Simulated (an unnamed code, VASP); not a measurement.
# One calculation of Al2Cu, two programs

File INCAR:

```
SYSTEM = Al2Cu
PREC = Accurate
ENCUT = 520
EDIFF = 1E-6
ISMEAR = 0
SIGMA = 0.15
LREAL = .False.
LASPH = .True.
NELM = 100
ALGO = Fast
ISIF = 2
LWAVE = .False.
LCHARG = .False.
GGA = PE
NBANDS = 16
```

The input KPOINTS:

```
regular mesh
0
Gamma
  10 10 14
  0 0 0
```

Contents of POSCAR:

```
Al2Cu
1.0
    4.2173000000      0.0000000000      0.0000000000
    0.0000000000      4.2173000000      0.0000000000
    0.0000000000      0.0000000000      2.9617000000
Al Cu
2 1
Direct
    0.5000000000      0.0000000000      0.5000000000
    0.0000000000      0.5000000000      0.5000000000
    0.0000000000      0.0000000000      0.0000000000
```

Input for the unnamed code:

```yaml
crystal:
  lattice:
    - [4.2173, 0.0, 0.0]
    - [0.0, 4.2173, 0.0]
    - [0.0, 0.0, 2.9617]
  atoms:
    - { symbol: Al, position: [0.5, 0.0, 0.5] }
    - { symbol: Al, position: [0.0, 0.5, 0.5] }
    - { symbol: Cu, position: [0.0, 0.0, 0.0] }
basis:
  ecutwfc: 520.0
kpoints:
  mp_grid: { grid: [10, 10, 14] }
hamiltonian:
  xc: pbe
  pseudopotentials: { kind: paw, paw: { folder: soft_1 } }
scf:
  occupations: { method: gaussian, width: 0.15 }
output:
  forces: true
  stress: true
  eigenvalues: true
```

Alike in both runs: task single point; functional PBE; k mesh 10 × 10 × 14; occupations gaussian, width 0.15 eV; no spin polarisation.

|  | VASP | unnamed code |
| --- | --- | --- |
| version | VASP 6.6.1 | unnamed code |
| potentials or method | VASP PAW PBE potentials, release 64 (Al, Cu) | scalar-relativistic, plane waves, PAW |
| plane-wave cutoff (eV) | 520 | 520 |
| valence electrons in the cell | 17 | 25 |

|  | VASP | unnamed code | unnamed code less VASP |
| --- | --- | --- | --- |
| gap on the k mesh at the Fermi level (eV) | none | none | - |
| pressure (GPa) | -5.4 | -5.5 | -0.01 |
| traceless stress, the component that is largest in VASP (GPa) | -0.31 | -0.31 | +0.004 |

A gap of «none» marks a metal or a gap that the smearing closes. The functional is the same, so the differences come from potentials, cutoffs and numerics. VASP's potentials hold 17 valence electrons a cell and the unnamed code's 25, so a difference there can come from the potentials and not from the codes.

How long it took:

|  | unnamed code | VASP |
| --- | --- | --- |
| wall time | 11 s | not given |
| run on | 2 threads | 1 core |
| processor | Arm Neoverse N1 | Intel Xeon Platinum 8559C (Emerald Rapids) |
| launch command | `dft run input.yaml --threads 2 --pin off --max-ram 4096MiB --backend cpu --events-out ev --progress --plain --runs-dir out` | `mpirun -np 1 vasp_std > vasp.out` |

Each run was timed once on a host shared with other jobs, which can slow it. A time includes anything else that the run computed. The unnamed code was a development build. These times show the scale of the cost.
